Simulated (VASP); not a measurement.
Input of a VASP 6.6.1 run:

POSCAR

```
MgI2
1.0
    4.2211970848      0.0000000000      0.0000000000
   -2.1105985424      3.6556639099      0.0000000000
    0.0000000000      0.0000000000      7.0149362183
I Mg
2 1
Direct
    0.6666666667      0.3333333333      0.7500000000
    0.3333333333      0.6666666667      0.2500000000
    0.0000000000      0.0000000000      0.0000000000
```

INCAR.step1

```
PREC = Accurate ; ENCUT = 520
ISMEAR = -1 ; SIGMA = 0.05
LREAL = False ; LASPH = True
NELM = 80 ; NBANDS = 15
GGA = PE ; ALGO = Normal
EDIFF = 1E-4 ; LWAVE = True
LCHARG = False
```

Contents of INCAR.step2:

```
PREC = Accurate ; ENCUT = 520
EDIFF = 1E-6 ; ISMEAR = -1
SIGMA = 0.05 ; LREAL = False
LASPH = True ; NELM = 80
ALGO = Normal ; ISIF = 2
LWAVE = False ; LCHARG = False
METAGGA = R2SCAN ; LMIXTAU = True
NBANDS = 15 ; ISTART = 1
```

Contents of KPOINTS:

```
Automatic mesh
0
Gamma
  8 8 4
```

Potentials or basis: VASP PAW PBE potentials, release 64 (I, Mg).

The run is started by

```console
$ cat potpaw_PBE.64/I/POTCAR potpaw_PBE.64/Mg/POTCAR > POTCAR
$ cp INCAR.step1 INCAR
$ mpirun -np 1 vasp_std > vasp.out
$ cp INCAR.step2 INCAR
$ mpirun -np 1 vasp_std > vasp.out
```

(1) Estimate the largest force.

(2) What does it give for the pressure?

(3) Predict the band gap on the k mesh.

Answers

(1) 0.544 eV/Å.

(2) -1.6 GPa.

(3) 4.01 eV (least direct gap 4.17 eV).

Caveat: the PAW data sets were made with another functional, which shifts forces and pressure a little; spin-orbit coupling is left out, which moves the levels of the heavy elements.

Timing: the r2SCAN single point behind this (3 atoms in its input) took 3.4 min (wall time) on one MPI rank of Intel Xeon Platinum 8259CL (Skylake/Cascade Lake). The host was shared with other jobs.
